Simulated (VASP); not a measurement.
# CdS5 (F-43m) in VASP: single point with r2SCAN

Aim: the single point of CdS5 with r2SCAN.

All numbers are computed with VASP 6.6.1; they aren't measurements. Logs are shortened: lines on timing, memory, paths and dates and some standing lists are left out, and cuts for length are marked.

## (1) The cell of the first run

It takes space group F-43m (No. 216, cubic). Conventional cell: a = 7.617 Å, b = 7.617 Å, c = 7.617 Å, α = 90.00°, β = 90.00°, γ = 90.00°. Within 4.2 Å of Cd (site symmetry -43m) lie 16 S at 3.18 to 3.30 Å. Within 4.1 Å of S (site symmetry -43m) lie 12 S at 3.14 Å and 4 Cd at 3.30 Å. Within 3.3 Å of S (site symmetry 3m) lie 9 S at 2.46 to 3.14 Å and 3 Cd at 3.18 Å.

## (2) Single point, r2SCAN

File POSCAR:

```
CdS5
1.0
    0.0000000000      3.8082896991      3.8082896991
    3.8082896991      0.0000000000      3.8082896991
    3.8082896991      3.8082896991      0.0000000000
Cd S
1 5
Direct
    0.0000000000      0.0000000000      0.0000000000
    0.7500000000      0.7500000000      0.7500000000
    0.3855922342      0.3855922342      0.8432232973
    0.3855922342      0.8432232973      0.3855922342
    0.3855922342      0.3855922342      0.3855922342
    0.8432232973      0.3855922342      0.3855922342
```

File INCAR.step1:

```
SYSTEM = CdS5
ALGO     = Normal         ! electronic algorithm
EDIFF    = 1E-5           ! SCF threshold, eV
ENCUT    = 550            ! plane-wave cutoff, eV
GGA      = PE             ! functional
GGA_COMPAT= .False.      
ISMEAR   = 1              ! smearing method
LASPH    = .True.         ! aspherical terms in the spheres
LCHARG   = .False.        ! write CHGCAR
LREAL    = .False.        ! projectors in reciprocal space
LWAVE    = .True.         ! write WAVECAR
NBANDS   = 30             ! bands
NELM     = 120            ! most SCF steps
PREC     = Accurate       ! precision mode
SIGMA    = 0.1            ! smearing width, eV
```

File INCAR.step2:

```
SYSTEM = CdS5
ALGO     = Normal         ! electronic algorithm
EDIFF    = 1E-6           ! SCF threshold, eV
ENCUT    = 550            ! plane-wave cutoff, eV
GGA_COMPAT= .False.      
ISIF     = 2              ! what is computed and relaxed
ISMEAR   = 1              ! smearing method
ISTART   = 1            
LASPH    = .True.         ! aspherical terms in the spheres
LCHARG   = .True.         ! write CHGCAR
LELF     = .True.         ! ELF
LMIXTAU  = .True.       
LREAL    = .False.        ! projectors in reciprocal space
LVHAR    = .True.       
LWAVE    = .False.        ! write WAVECAR
METAGGA  = R2SCAN         ! meta-GGA
NBANDS   = 30             ! bands
NELM     = 120            ! most SCF steps
PREC     = Accurate       ! precision mode
SIGMA    = 0.1            ! smearing width, eV
```

File KPOINTS:

```
k-points
0
Gamma
  8 8 8
  0 0 0
```

Potentials or basis: VASP PAW PBE potentials, release 64 (Cd, S).

The run is started by

```bash
$ cat potpaw_PBE.64/Cd/POTCAR potpaw_PBE.64/S/POTCAR > POTCAR
$ cp INCAR.step1 INCAR
$ mpirun -np 1 vasp_std > vasp.out
$ cp INCAR.step2 INCAR
$ mpirun -np 1 vasp_std > vasp.out
```

OUTCAR:

```text
SYSTEM = CdS5
   EDIFF = 1E-6
   ENCUT = 550
   ISIF = 2
   ISMEAR = 1
   ISTART = 1
   LASPH = .True.
   LREAL = .False.
   METAGGA = R2SCAN
   NELM = 120
   PREC = Accurate

 ion  position               nearest neighbor table
   1  0.000  0.000  0.000-   3 3.18   4 3.18   6 3.18   5 3.18   5 3.18   5 3.18   3 3.18   4 3.18
                             6 3.18   3 3.18   4 3.18   6 3.18
   2  0.750  0.750  0.750-
   3  0.386  0.386  0.843-   4 2.46   5 2.46   6 2.46   1 3.18   1 3.18   1 3.18
   4  0.386  0.843  0.386-   3 2.46   5 2.46   6 2.46   1 3.18   1 3.18   1 3.18
   5  0.386  0.386  0.386-   3 2.46   4 2.46   6 2.46   1 3.18   1 3.18   1 3.18
   6  0.843  0.386  0.386-   3 2.46   4 2.46   5 2.46   1 3.18   1 3.18   1 3.18

  LATTYP: Found a face centered cubic cell.
 ALAT       =     7.6165793982

  Lattice vectors:

 A1 = (   0.0000000000,   3.8082896991,   3.8082896991)
 A2 = (   3.8082896991,   0.0000000000,   3.8082896991)
 A3 = (   3.8082896991,   3.8082896991,   0.0000000000)

Analysis of symmetry for initial positions (statically):
=====================================================================
 Subroutine PRICEL returns:
 Original cell was already a primitive cell.

 Routine SETGRP: Setting up the symmetry group for a
 face centered cubic supercell.

 Subroutine GETGRP returns: Found 24 space group operations
 (whereof 24 operations were pure point group operations)
 out of a pool of 48 trial point group operations.

The static configuration has the point symmetry T_d .

Analysis of symmetry for dynamics (positions and initial velocities):
=====================================================================
 Subroutine PRICEL returns:
 Original cell was already a primitive cell.

 Routine SETGRP: Setting up the symmetry group for a
 face centered cubic supercell.

 Subroutine GETGRP returns: Found 24 space group operations
 (whereof 24 operations were pure point group operations)
 out of a pool of 48 trial point group operations.

The dynamic configuration has the point symmetry T_d .

 Subroutine INISYM returns: Found 24 space group operations
 (whereof 24 operations are pure point group operations),
 and found     1 'primitive' translations

----------------------------------------------------------------------------------------

                                     Primitive cell

  volume of cell :     110.4638

  direct lattice vectors                    reciprocal lattice vectors
     0.000000000  3.808289699  3.808289699    -0.131292533  0.131292533  0.131292533
     3.808289699  0.000000000  3.808289699     0.131292533 -0.131292533  0.131292533
     3.808289699  3.808289699  0.000000000     0.131292533  0.131292533 -0.131292533

  length of vectors
     5.385734942  5.385734942  5.385734942     0.227405337  0.227405337  0.227405337

  position of ions in fractional coordinates (direct lattice)
     0.000000000  0.000000000  0.000000000
     0.750000000  0.750000000  0.750000000
     0.385592234  0.385592234  0.843223297
     0.385592234  0.843223297  0.385592234
     0.385592234  0.385592234  0.385592234
     0.843223297  0.385592234  0.385592234

  ion indices of the primitive-cell ions
   primitive index   ion index
                 1           1
                 2           2
                 3           3
                 4           4
                 5           5
                 6           6

----------------------------------------------------------------------------------------

 KPOINTS: k-points

Automatic generation of k-mesh.
 Grid dimensions read from file:
 generate k-points for:    8    8    8

 Generating k-lattice:

  Cartesian coordinates                     Fractional coordinates (reciprocal lattice)
    -0.016411567  0.016411567  0.016411567     0.125000000  0.000000000  0.000000000
     0.016411567 -0.016411567  0.016411567     0.000000000  0.125000000  0.000000000
     0.016411567  0.016411567 -0.016411567     0.000000000  0.000000000  0.125000000

  Length of vectors
     0.028425667  0.028425667  0.028425667

  Shift w.r.t. Gamma in fractional coordinates (k-lattice)
     0.000000000  0.000000000  0.000000000

 Subroutine IBZKPT returns following result:
 ===========================================

 Found     29 irreducible k-points:

 Following reciprocal coordinates:
            Coordinates               Weight
  0.000000  0.000000  0.000000      1.000000
  0.125000  0.000000  0.000000      8.000000
  0.250000  0.000000  0.000000      8.000000
  0.375000  0.000000  0.000000      8.000000
  0.500000  0.000000  0.000000      4.000000
  0.125000  0.125000  0.000000      6.000000
[... 16 lines left out ...]
  0.500000  0.250000  0.125000     48.000000
 -0.375000  0.250000  0.125000     24.000000
 [... further k-points ...]
   k-points           NKPTS =     29   k-points in BZ     NKDIM =     29   number of bands    NBANDS=     30
   number of dos      NEDOS =    301   number of ions     NIONS =      6
   total plane-waves  NPLWV =  74088
   dimension x,y,z NGX =    42 NGY =   42 NGZ =   42
   dimension x,y,z NGXF=    84 NGYF=   84 NGZF=   84
   ions per type =               1   5
   NGX,Y,Z   is equivalent  to a cutoff of  12.96, 12.96, 12.96 a.u.
   NGXF,Y,Z  is equivalent  to a cutoff of  25.93, 25.93, 25.93 a.u.
 SYSTEM =  CdS5
   PREC   = accura    normal or accurate (medium, high low for compatibility)
   ISTART =      1    job   : 0-new  1-cont  2-samecut
   ICHARG =      0    charge: 1-file 2-atom 10-const
   ISPIN  =      1    spin polarized calculation?
   LNONCOLLINEAR =      F non collinear calculations
   LSORBIT =      F    spin-orbit coupling
   LASPH  =      T    aspherical Exc in radial PAW
   ENCUT  =  550.0 eV  40.42 Ry    6.36 a.u.  10.30 10.30 10.30*2*pi/ulx,y,z
   NELM   =    120;   NELMIN=  2; NELMDL=  0     # of ELM steps
   EDIFF  = 0.1E-05   stopping-criterion for ELM
   LREAL  =      F    real-space projection
   EDIFFG = 0.1E-04   stopping-criterion for IOM
   NSW    =      0    number of steps for IOM
   IBRION =     -1    ionic relax: 0-MD 1-quasi-New 2-CG
   NFREE  =      0    steps in history (QN), initial steepest desc. (CG)
   ISIF   =      2    stress and relaxation
   ISYM   =      2    0-nonsym 1-usesym 2-fastsym
   POTIM  = 0.5000    time-step for ionic-motion
   TEBEG  =    0.0;   TEEND  =   0.0 temperature during run
   PSTRESS=    0.0 pullay stress
   NELECT =      42.0000    total number of electrons
   NUPDOWN=      -1.0000    fix difference up-down
   EMIN   =  10.00;   EMAX   =-10.00  energy-range for DOS
   EFERMI =   0.00;   METHOD = LEGACY
   ISMEAR =     1;   SIGMA  =   0.10  broadening in eV -4-tet -1-fermi 0-gaus
   EFERMI_NEDOS =   21; number of points for ismear=-14 and -15
   IALGO  =     38    algorithm
   IMIX   =      4    mixing-type and parameters
     AMIX     =   0.40;   BMIX     =  1.00
     AMIX_MAG =   1.60;   BMIX_MAG =  1.00
  volume/ion in A,a.u.               =      18.41       124.24
  Fermi-wavevector in a.u.,A,eV,Ry     =   1.186000  2.241215 19.137894  1.406596
  Thomas-Fermi vector in A             =   2.322182
   LORBIT       =      0    0 simple, 1 ext, 2 COOP (PROOUT), +10 PAW based schemes
   METAGGA = R2SCAN    functional components
   LHFCALC =     F    Hartree Fock is set to
   AEXX    =    0.0000 exact exchange contribution
   IVDW    =     0    specifies the selected vdW correction
   LEPSILON=     F    determine dielectric tensor
   LRPA    =     F    only Hartree local field effects (RPA)
 non-spin polarized calculation
 Methfessel and Paxton  Order N= 1 SIGMA  =   0.10
  energy-cutoff  :      550.00
  volume of cell :      110.46
 maximum number of plane-waves:      3287
 NGX is ok and might be reduce to    42

 number of electron      42.0000001 magnetization

 Free energy of the ion-electron system (eV)
  ---------------------------------------------------
  ext. energy  EPLUGINS =         0.00000000
  ---------------------------------------------------
  free energy    TOTEN  =       -54.15305080 eV

  energy without entropy =      -54.15016651  energy(sigma->0) =      -54.15208937

 E-fermi :   5.4965     XC(G=0): -11.1341

 val. band max:        5.4956794717   @ k =   0.3750   0.0000   0.0000
 cond. band min:       5.4989662140   @ k =   0.5000   0.1250   0.0000
 fundamental gap:      0.0032867423
 Fermi energy:         5.4965185846

 k-point     1 :       0.0000    0.0000    0.0000
  band No.  band energies     occupation
      1     -12.0531      2.00000
      2      -7.0520      2.00000
      3      -7.0520      2.00000
      4      -7.0520      2.00000
      5      -6.3325      2.00000
      6      -3.5752      2.00000
[... 22 lines left out ...]
     29      11.2533      0.00000
     30      12.7912      0.00000

 k-point     2 :       0.1250    0.0000    0.0000
  band No.  band energies     occupation
      1     -11.9892      2.00000
      2      -7.3466      2.00000
      3      -7.0754      2.00000
      4      -7.0754      2.00000
      5      -6.3653      2.00000
      6      -3.5825      2.00000
[... 22 lines left out ...]
     29      11.2621      0.00000
     30      13.2071      0.00000

 k-point     3 :       0.2500    0.0000    0.0000
  band No.  band energies     occupation
      1     -11.8167      2.00000
      2      -7.9632      2.00000
      3      -7.1300      2.00000
      4      -7.1300      2.00000
      5      -6.4335      2.00000
      6      -3.5614      2.00000
[... 22 lines left out ...]
     29      11.3135      0.00000
     30      13.6646      0.00000

 k-point     4 :       0.3750    0.0000    0.0000
  band No.  band energies     occupation
      1     -11.6067      2.00000
      2      -8.5239      2.00000
      3      -7.1823      2.00000
      4      -7.1823      2.00000
      5      -6.4919      2.00000
      6      -3.5197      2.00000
[... 616 lines left out ...]
     29      11.5251      0.00000
     30      14.4726      0.00000

 k-point    23 :       0.5000    0.2500    0.1250
  band No.  band energies     occupation
      1     -11.4879      2.00000
      2      -8.6029      2.00000
      3      -7.5918      2.00000
      4      -7.2425      2.00000
      5      -6.3175      2.00000
      6      -3.5203      2.00000
[... 22 lines left out ...]
     29      11.8480      0.00000
     30      14.0021      0.00000

 k-point    24 :      -0.3750    0.2500    0.1250
  band No.  band energies     occupation
      1     -11.3976      2.00000
      2      -8.7721      2.00000
      3      -7.6591      2.00000
      4      -7.2660      2.00000
      5      -6.2878      2.00000
      6      -3.5023      2.00000
[... 22 lines left out ...]
     29      11.9410      0.00000
     30      14.0578      0.00000

 [... further k-points ...]

------------------------ aborting loop because EDIFF is reached ----------------------------------------

  FORCE on cell =-STRESS in cart. coord.  units (eV):
  Direction    XX          YY          ZZ          XY          YZ          ZX
  --------------------------------------------------------------------------------------
  -------------------------------------------------------------------------------------
  Total       -0.3537147     -0.3537147     -0.3537147      0.0000000      0.0000000      0.0000000
  in kB       -5.1303122     -5.1303122     -5.1303122      0.0000000      0.0000000      0.0000000
  external PRESSURE =      -5.1303122 kB  Pullay stress =       0.0000000 kB

 VOLUME and BASIS-vectors are now :
 -----------------------------------------------------------------------------
  energy-cutoff  :      550.00
  volume of cell :      110.46
      direct lattice vectors                 reciprocal lattice vectors
     0.000000000  3.808289699  3.808289699    -0.131292533  0.131292533  0.131292533
     3.808289699  0.000000000  3.808289699     0.131292533 -0.131292533  0.131292533
     3.808289699  3.808289699  0.000000000     0.131292533  0.131292533 -0.131292533

 POSITION                                       TOTAL-FORCE (eV/Angst)
 -----------------------------------------------------------------------------------
      0.00000      0.00000      0.00000        -0.000000     -0.000000     -0.000000
      5.71243      5.71243      5.71243        -0.000000     -0.000000     -0.000000
      4.67969      4.67969      2.93689        -0.043281     -0.043281      0.043281
      4.67969      2.93689      4.67969        -0.043281      0.043281     -0.043281
      2.93689      2.93689      2.93689         0.043281      0.043281      0.043281
      2.93689      4.67969      4.67969         0.043281     -0.043281     -0.043281
 -----------------------------------------------------------------------------------
    total drift:                                0.000000      0.000000      0.000000

  FREE ENERGIE OF THE ION-ELECTRON SYSTEM (eV)
  ---------------------------------------------------
  free  energy   TOTEN  =       -54.1530508003 eV

  energy  without entropy=      -54.1501665120  energy(sigma->0) =      -54.15208937
```

Wall time 6.8 min (1 thread of Intel Xeon 8481C, shared host); peak memory 0.33 GiB.

Results:

```
Free energy            : -54.1531 eV
Pressure               : -0.5 GPa
Largest force          : 0.075 eV/Å
Band gap on the k mesh : zero (bands 21 and 22 overlap by 1.43 eV)
```

Forces on the atoms (eV/Å):
```
Cd   0.000  0.000  0.000
S    0.000  0.000  0.000
S   -0.043 -0.043  0.043
S   -0.043  0.043 -0.043
S    0.043  0.043  0.043
S    0.043 -0.043 -0.043
```

Levels at points of the mesh, in eV from the Fermi level:
```tsv
k point	band 17	band 18	band 19	band 20	band 21	band 22	band 23	band 24	band 25	band 26
(0.00, 0.00, 0.00)	-1.65	-1.65	-1.65	-0.54	1.14	1.14	1.14	2.25	2.25	2.25
(0.50, 0.00, 0.00)	-2.58	-2.31	-2.31	-1.29	0.12	0.12	0.99	1.19	2.43	2.43
(0.50, 0.50, 0.00)	-2.45	-2.45	-1.56	-1.40	-0.94	0.04	0.04	1.40	2.04	2.04
```

Caveat: the PAW data sets were made with another functional, which shifts forces and pressure a little.
